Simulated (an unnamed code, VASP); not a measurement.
Two plane-wave programs on Si2C3

```xyz
5
Lattice="6.0450 -1.4450 0.2442 6.0450 1.4450 0.2442 -5.8009 0.0000 2.2467" Properties=species:S:1:pos:R:3 pbc="T T T"
Si   -1.0277    0.0000    1.7776
Si    7.3169    0.0000    0.9574
C     0.0000    0.0000    0.0000
C     3.8158    0.0000    1.3015
C     2.4734    0.0000    1.4335
```

Alike in both runs: functional PBE; k mesh 6 × 6 × 6; occupations gaussian, width 0.1 eV; no spin polarisation.

The unnamed code relaxed the structure, and its values are those at the end. VASP's run is a single point on that final structure, the one shown.

```csv
,VASP,unnamed code
version,VASP 6.6.1,unnamed code
potentials or method,"VASP PAW PBE potentials, release 64 (Si, C)","scalar-relativistic, plane waves, PAW"
plane-wave cutoff (eV),520,420
valence electrons in the cell,20,20
```

The unnamed code gave:

| Item | Value |
| --- | --- |
| gap on the k mesh at the Fermi level (eV) | none |
| pressure (GPa) | 0.0 |
| rms of the force components (eV/Å) | 0.002 |

Q: What did VASP give for the same quantities?

A: gap on the k mesh at the Fermi level (eV): none; pressure (GPa): 0.2; rms of the force components (eV/Å): 0.020.

A gap of «none» marks a metal or a gap that the smearing closes. The functional is the same, so the differences come from potentials, cutoffs and numerics.

The k mesh is coarse, so the values compare programs but aren't converged.

How long it took:

|  | unnamed code | VASP |
| --- | --- | --- |
| wall time | 183 s | not given |
| run on | 1 thread | 1 core |
| processor | Intel Xeon at 2.7 GHz | Intel Xeon 6975P-C (Granite Rapids) |
| launch command | `dft run input.yaml --threads 1 --pin off --max-ram 2560MiB --backend cpu --events-out ev --progress --plain --runs-dir out` | `mpirun -np 1 vasp_std > vasp.out` |

Each run was timed once on a shared host, so it is rough. The unnamed code's time covers its whole relaxation, of 31 steps. The unnamed code was a development build. These times show the scale of the cost.
